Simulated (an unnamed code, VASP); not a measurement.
# Two plane-wave programs on Fe

```
Fe
1.0
     2.86824    0.00000    0.00000
     0.00000    2.86824    0.00000
     0.00000    0.00000    2.86824
Fe
2
Direct
  0.00000 0.00000 0.00000
  0.50000 0.50000 0.50000
```

Alike in both runs: task single point; functional r2SCAN; k mesh 12 × 12 × 12; occupations gaussian, width 0.05 eV; collinear spin.

```csv
,VASP,unnamed code
version,VASP 6.6.1,unnamed code
potentials or method,"VASP PAW PBE potentials, release 64 (Fe)","scalar-relativistic, plane waves, PAW"
plane-wave cutoff (eV),520,500
valence electrons in the cell,16,32
```

```csv
,VASP,unnamed code,unnamed code less VASP
gap on the k mesh at the Fermi level (eV),none,none,-
pressure (GPa),1.8,3.8,+1.95
net moment per atom (μB),0.00,0.00,0.000
size of the moment on the site where the two differ most (μB),2.37,2.67,+0.299
```

VASP's potentials were made for PBE, not for r2SCAN. Site moments also hang on the region over which each program counts them. A gap of «none» marks a metal or a gap that the smearing closes. VASP's potentials hold 16 valence electrons a cell and the unnamed code's 32, so a difference there can come from the potentials and not from the codes. The unnamed code's warnings: stability check not made.

Time and hardware:

- unnamed code: 16 s of wall time on 1 thread of an Intel Xeon at 2.7 GHz, started by `dft run input.yaml --threads 1 --pin off --max-ram 2560MiB --backend cpu --events-out ev --progress --plain --runs-dir out`.

Each run was timed once on a host shared with other jobs, which can slow it. A run may also have computed things that aren't shown. The unnamed code was a development build. These times show the scale of the cost.
